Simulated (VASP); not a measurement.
# CdSe (F-43m) in VASP: single point with r2SCAN

Aim: the single point of CdSe with r2SCAN.

All numbers are computed with VASP 6.6.1; they aren't measurements. Logs are shortened: lines on timing, memory, paths and dates and some standing lists are left out, and cuts for length are marked.

**1. The cell of the first run**

It takes space group F-43m (No. 216, cubic). Conventional cell: a = 6.082 Å, b = 6.082 Å, c = 6.082 Å, α = 90.00°, β = 90.00°, γ = 90.00°. Cd (site symmetry -43m) has 4 Se at 2.63 Å within 3.5 Å. Se (site symmetry -43m) has 4 Cd at 2.63 Å within 3.5 Å.

**2. Single point, r2SCAN**

POSCAR

```
CdSe
1.0
    0.0000000000      3.0409626397      3.0409626397
    3.0409626397      0.0000000000      3.0409626397
    3.0409626397      3.0409626397      0.0000000000
Cd Se
1 1
Direct
    0.0000000000      0.0000000000      0.0000000000
    0.2500000000      0.2500000000      0.2500000000
```

INCAR.step1

```
PREC     = Accurate       # precision mode
ENCUT    = 550            # plane-wave cutoff, eV
ISMEAR   = 0              # smearing method
SIGMA    = 0.02           # smearing width, eV
LREAL    = False          # projectors in reciprocal space
LASPH    = True           # aspherical terms in the spheres
NELM     = 120            # most SCF steps
NBANDS   = 16             # bands
GGA      = PE             # functional
ALGO     = Normal         # electronic algorithm
EDIFF    = 1E-5           # SCF threshold, eV
LWAVE    = True           # write WAVECAR
LCHARG   = False          # write CHGCAR
GGA_COMPAT= False
```

INCAR.step2

```
PREC     = Accurate       # precision mode
ENCUT    = 550            # plane-wave cutoff, eV
EDIFF    = 1E-6           # SCF threshold, eV
ISMEAR   = 0              # smearing method
SIGMA    = 0.02           # smearing width, eV
LREAL    = False          # projectors in reciprocal space
LASPH    = True           # aspherical terms in the spheres
NELM     = 120            # most SCF steps
ALGO     = Normal         # electronic algorithm
ISIF     = 2              # what is computed and relaxed
LWAVE    = False          # write WAVECAR
LCHARG   = True           # write CHGCAR
METAGGA  = R2SCAN         # meta-GGA
LMIXTAU  = True         
LELF     = True           # ELF
LVHAR    = True         
NBANDS   = 16             # bands
ISTART   = 1            
GGA_COMPAT= False
```

KPOINTS

```
regular mesh
0
Gamma
  10 10 10
```

Potentials or basis: VASP PAW PBE potentials, release 64 (Cd, Se).

On the command line:

```console
$ cat potpaw_PBE.64/Cd/POTCAR potpaw_PBE.64/Se/POTCAR > POTCAR
$ cp INCAR.step1 INCAR
$ mpirun -np 1 vasp_std > vasp.out
$ cp INCAR.step2 INCAR
$ mpirun -np 1 vasp_std > vasp.out
```

OUTCAR:

```text
PREC = Accurate
   ENCUT = 550
   EDIFF = 1E-6
   ISMEAR = 0
   LREAL = False
   LASPH = True
   NELM = 120
   ISIF = 2
   METAGGA = R2SCAN
   ISTART = 1

 ion  position               nearest neighbor table
   1  0.000  0.000  0.000-   2 2.63   2 2.63   2 2.63   2 2.63
   2  0.250  0.250  0.250-   1 2.63   1 2.63   1 2.63   1 2.63

  LATTYP: Found a face centered cubic cell.
 ALAT       =     6.0819252794

  Lattice vectors:

 A1 = (   0.0000000000,   3.0409626397,   3.0409626397)
 A2 = (   3.0409626397,   0.0000000000,   3.0409626397)
 A3 = (   3.0409626397,   3.0409626397,   0.0000000000)

Analysis of symmetry for initial positions (statically):
=====================================================================
 Subroutine PRICEL returns:
 Original cell was already a primitive cell.

 Routine SETGRP: Setting up the symmetry group for a
 face centered cubic supercell.

 Subroutine GETGRP returns: Found 24 space group operations
 (whereof 24 operations were pure point group operations)
 out of a pool of 48 trial point group operations.

The static configuration has the point symmetry T_d .

Analysis of symmetry for dynamics (positions and initial velocities):
=====================================================================
 Subroutine PRICEL returns:
 Original cell was already a primitive cell.

 Routine SETGRP: Setting up the symmetry group for a
 face centered cubic supercell.

 Subroutine GETGRP returns: Found 24 space group operations
 (whereof 24 operations were pure point group operations)
 out of a pool of 48 trial point group operations.

The dynamic configuration has the point symmetry T_d .

 Subroutine INISYM returns: Found 24 space group operations
 (whereof 24 operations are pure point group operations),
 and found     1 'primitive' translations

----------------------------------------------------------------------------------------

                                     Primitive cell

  volume of cell :      56.2423

  direct lattice vectors                    reciprocal lattice vectors
     0.000000000  3.040962640  3.040962640    -0.164421619  0.164421619  0.164421619
     3.040962640  0.000000000  3.040962640     0.164421619 -0.164421619  0.164421619
     3.040962640  3.040962640  0.000000000     0.164421619  0.164421619 -0.164421619

  length of vectors
     4.300570608  4.300570608  4.300570608     0.284786598  0.284786598  0.284786598

  position of ions in fractional coordinates (direct lattice)
     0.000000000  0.000000000  0.000000000
     0.250000000  0.250000000  0.250000000

  ion indices of the primitive-cell ions
   primitive index   ion index
                 1           1
                 2           2

----------------------------------------------------------------------------------------

 KPOINTS: regular mesh

Automatic generation of k-mesh.
 Grid dimensions read from file:
 generate k-points for:   10   10   10

 Generating k-lattice:

  Cartesian coordinates                     Fractional coordinates (reciprocal lattice)
    -0.016442162  0.016442162  0.016442162     0.100000000  0.000000000  0.000000000
     0.016442162 -0.016442162  0.016442162     0.000000000  0.100000000  0.000000000
     0.016442162  0.016442162 -0.016442162     0.000000000  0.000000000  0.100000000

  Length of vectors
     0.028478660  0.028478660  0.028478660

  Shift w.r.t. Gamma in fractional coordinates (k-lattice)
     0.000000000  0.000000000  0.000000000

 Subroutine IBZKPT returns following result:
 ===========================================

 Found     47 irreducible k-points:

 Following reciprocal coordinates:
            Coordinates               Weight
  0.000000  0.000000  0.000000      1.000000
  0.100000  0.000000  0.000000      8.000000
  0.200000  0.000000  0.000000      8.000000
  0.300000  0.000000  0.000000      8.000000
  0.400000  0.000000  0.000000      8.000000
  0.500000  0.000000  0.000000      4.000000
[... 16 lines left out ...]
  0.300000  0.300000  0.000000      6.000000
  0.400000  0.300000  0.000000     24.000000
 [... further k-points ...]
   k-points           NKPTS =     47   k-points in BZ     NKDIM =     47   number of bands    NBANDS=     16
   number of dos      NEDOS =    301   number of ions     NIONS =      2
   total plane-waves  NPLWV =  46656
   dimension x,y,z NGX =    36 NGY =   36 NGZ =   36
   dimension x,y,z NGXF=    72 NGYF=   72 NGZF=   72
   ions per type =               1   1
   NGX,Y,Z   is equivalent  to a cutoff of  13.92, 13.92, 13.92 a.u.
   NGXF,Y,Z  is equivalent  to a cutoff of  27.83, 27.83, 27.83 a.u.
 SYSTEM =  unknown system
   PREC   = accura    normal or accurate (medium, high low for compatibility)
   ISTART =      1    job   : 0-new  1-cont  2-samecut
   ICHARG =      0    charge: 1-file 2-atom 10-const
   ISPIN  =      1    spin polarized calculation?
   LNONCOLLINEAR =      F non collinear calculations
   LSORBIT =      F    spin-orbit coupling
   LASPH  =      T    aspherical Exc in radial PAW
   ENCUT  =  550.0 eV  40.42 Ry    6.36 a.u.   8.22  8.22  8.22*2*pi/ulx,y,z
   NELM   =    120;   NELMIN=  2; NELMDL=  0     # of ELM steps
   EDIFF  = 0.1E-05   stopping-criterion for ELM
   LREAL  =      F    real-space projection
   EDIFFG = 0.1E-04   stopping-criterion for IOM
   NSW    =      0    number of steps for IOM
   IBRION =     -1    ionic relax: 0-MD 1-quasi-New 2-CG
   NFREE  =      0    steps in history (QN), initial steepest desc. (CG)
   ISIF   =      2    stress and relaxation
   ISYM   =      2    0-nonsym 1-usesym 2-fastsym
   POTIM  = 0.5000    time-step for ionic-motion
   TEBEG  =    0.0;   TEEND  =   0.0 temperature during run
   PSTRESS=    0.0 pullay stress
   NELECT =      18.0000    total number of electrons
   NUPDOWN=      -1.0000    fix difference up-down
   EMIN   =  10.00;   EMAX   =-10.00  energy-range for DOS
   EFERMI =   0.00;   METHOD = LEGACY
   ISMEAR =     0;   SIGMA  =   0.02  broadening in eV -4-tet -1-fermi 0-gaus
   EFERMI_NEDOS =   21; number of points for ismear=-14 and -15
   IALGO  =     38    algorithm
   IMIX   =      4    mixing-type and parameters
     AMIX     =   0.40;   BMIX     =  1.00
     AMIX_MAG =   1.60;   BMIX_MAG =  1.00
  volume/ion in A,a.u.               =      28.12       189.77
  Fermi-wavevector in a.u.,A,eV,Ry     =   1.119811  2.116135 17.061377  1.253976
  Thomas-Fermi vector in A             =   2.256452
   LORBIT       =      0    0 simple, 1 ext, 2 COOP (PROOUT), +10 PAW based schemes
   METAGGA = R2SCAN    functional components
   LHFCALC =     F    Hartree Fock is set to
   AEXX    =    0.0000 exact exchange contribution
   IVDW    =     0    specifies the selected vdW correction
   LEPSILON=     F    determine dielectric tensor
   LRPA    =     F    only Hartree local field effects (RPA)
 non-spin polarized calculation
 Gauss-broadening in eV      SIGMA  =   0.02
  energy-cutoff  :      550.00
  volume of cell :       56.24
 maximum number of plane-waves:      1676
 NGX is ok and might be reduce to    36

 number of electron      17.9999999 magnetization

 Free energy of the ion-electron system (eV)
  ---------------------------------------------------
  ext. energy  EPLUGINS =         0.00000000
  ---------------------------------------------------
  free energy    TOTEN  =       -35.90776899 eV

  energy without entropy =      -35.90776899  energy(sigma->0) =      -35.90776899

 E-fermi :   0.7298     XC(G=0):  -9.4291

 val. band max:        0.6447086913   @ k =   0.0000   0.0000   0.0000
 cond. band min:       1.7318929316   @ k =   0.0000   0.0000   0.0000
 fundamental gap:      1.0871842404
 Fermi energy:         0.7298095379

 k-point     1 :       0.0000    0.0000    0.0000
  band No.  band energies     occupation
      1     -12.3773      2.00000
      2      -7.5217      2.00000
      3      -7.5217      2.00000
      4      -7.5217      2.00000
      5      -7.1188      2.00000
      6      -7.1188      2.00000
[... 8 lines left out ...]
     15      12.2982      0.00000
     16      12.2982      0.00000

 k-point     2 :       0.1000    0.0000    0.0000
  band No.  band energies     occupation
      1     -12.3416      2.00000
      2      -7.5098      2.00000
      3      -7.5098      2.00000
      4      -7.4889      2.00000
      5      -7.1195      2.00000
      6      -7.1195      2.00000
[... 8 lines left out ...]
     15      11.6577      0.00000
     16      11.6577      0.00000

 k-point     3 :       0.2000    0.0000    0.0000
  band No.  band energies     occupation
      1     -12.2473      2.00000
      2      -7.4803      2.00000
      3      -7.4803      2.00000
      4      -7.3815      2.00000
      5      -7.1188      2.00000
      6      -7.1188      2.00000
[... 8 lines left out ...]
     15      11.2024      0.00000
     16      11.5121      0.00000

 k-point     4 :       0.3000    0.0000    0.0000
  band No.  band energies     occupation
      1     -12.1295      2.00000
      2      -7.4484      2.00000
      3      -7.4484      2.00000
      4      -7.1876      2.00000
      5      -7.1122      2.00000
      6      -7.1122      2.00000
[... 8 lines left out ...]
     15      11.5010      0.00000
     16      11.5010      0.00000

 k-point     5 :       0.4000    0.0000    0.0000
  band No.  band energies     occupation
      1     -12.0335      2.00000
      2      -7.4274      2.00000
      3      -7.4274      2.00000
      4      -7.1008      2.00000
      5      -7.1008      2.00000
      6      -6.9442      2.00000
[... 8 lines left out ...]
     15      12.5020      0.00000
     16      12.5020      0.00000

 k-point     6 :       0.5000    0.0000    0.0000
  band No.  band energies     occupation
      1     -11.9968      2.00000
      2      -7.4206      2.00000
      3      -7.4206      2.00000
      4      -7.0948      2.00000
      5      -7.0948      2.00000
      6      -6.8141      2.00000
[... 8 lines left out ...]
     15      13.4619      0.00000
     16      13.4619      0.00000
[... 267 lines left out ...]
 k-point    21 :      -0.3000    0.2000    0.0000
  band No.  band energies     occupation
      1     -11.9999      2.00000
      2      -7.3944      2.00000
      3      -7.3930      2.00000
      4      -7.1285      2.00000
      5      -7.1242      2.00000
      6      -6.9005      2.00000
[... 8 lines left out ...]
     15      12.5412      0.00000
     16      13.7571      0.00000

 k-point    22 :      -0.2000    0.2000    0.0000
  band No.  band energies     occupation
      1     -12.0898      2.00000
      2      -7.4309      2.00000
      3      -7.4134      2.00000
      4      -7.1863      2.00000
      5      -7.1331      2.00000
      6      -7.0589      2.00000
[... 8 lines left out ...]
     15      12.5871      0.00000
     16      13.6969      0.00000

 k-point    23 :       0.3000    0.3000    0.0000
  band No.  band energies     occupation
      1     -12.0493      2.00000
      2      -7.3504      2.00000
      3      -7.3504      2.00000
      4      -7.3087      2.00000
      5      -7.0792      2.00000
      6      -7.0731      2.00000
[... 8 lines left out ...]
     15      13.0465      0.00000
     16      15.1605      0.00000

 k-point    24 :       0.4000    0.3000    0.0000
  band No.  band energies     occupation
      1     -11.9747      2.00000
      2      -7.3416      2.00000
      3      -7.3159      2.00000
      4      -7.2587      2.00000
      5      -7.0730      2.00000
      6      -6.9475      2.00000
[... 8 lines left out ...]
     15      13.4824      0.00000
     16      15.0025      0.00000

 [... further k-points ...]

------------------------ aborting loop because EDIFF is reached ----------------------------------------

  FORCE on cell =-STRESS in cart. coord.  units (eV):
  Direction    XX          YY          ZZ          XY          YZ          ZX
  --------------------------------------------------------------------------------------
  -------------------------------------------------------------------------------------
  Total        0.5734316      0.5734316      0.5734316     -0.0000000      0.0000000      0.0000000
  in kB       16.3353698     16.3353698     16.3353698     -0.0000000      0.0000000      0.0000000
  external PRESSURE =      16.3353698 kB  Pullay stress =       0.0000000 kB

 VOLUME and BASIS-vectors are now :
 -----------------------------------------------------------------------------
  energy-cutoff  :      550.00
  volume of cell :       56.24
      direct lattice vectors                 reciprocal lattice vectors
     0.000000000  3.040962640  3.040962640    -0.164421619  0.164421619  0.164421619
     3.040962640  0.000000000  3.040962640     0.164421619 -0.164421619  0.164421619
     3.040962640  3.040962640  0.000000000     0.164421619  0.164421619 -0.164421619

 POSITION                                       TOTAL-FORCE (eV/Angst)
 -----------------------------------------------------------------------------------
      0.00000      0.00000      0.00000        -0.000000      0.000000     -0.000000
      1.52048      1.52048      1.52048         0.000000      0.000000      0.000000
 -----------------------------------------------------------------------------------
    total drift:                                0.000000      0.000000      0.000000

  FREE ENERGIE OF THE ION-ELECTRON SYSTEM (eV)
  ---------------------------------------------------
  free  energy   TOTEN  =       -35.9077689921 eV

  energy  without entropy=      -35.9077689921  energy(sigma->0) =      -35.90776899
```

Run time: 3.5 min. Hardware: 1 thread of Intel Xeon (Emerald Rapids), shared host; peak memory 0.24 GiB.

Results:

| Property | Result |
| --- | --- |
| Free energy | -35.9078 eV |
| Pressure | 1.6 GPa |
| Band gap on the k mesh | 1.09 eV |

Caveat: the PAW data sets were made with another functional, which shifts forces and pressure a little.
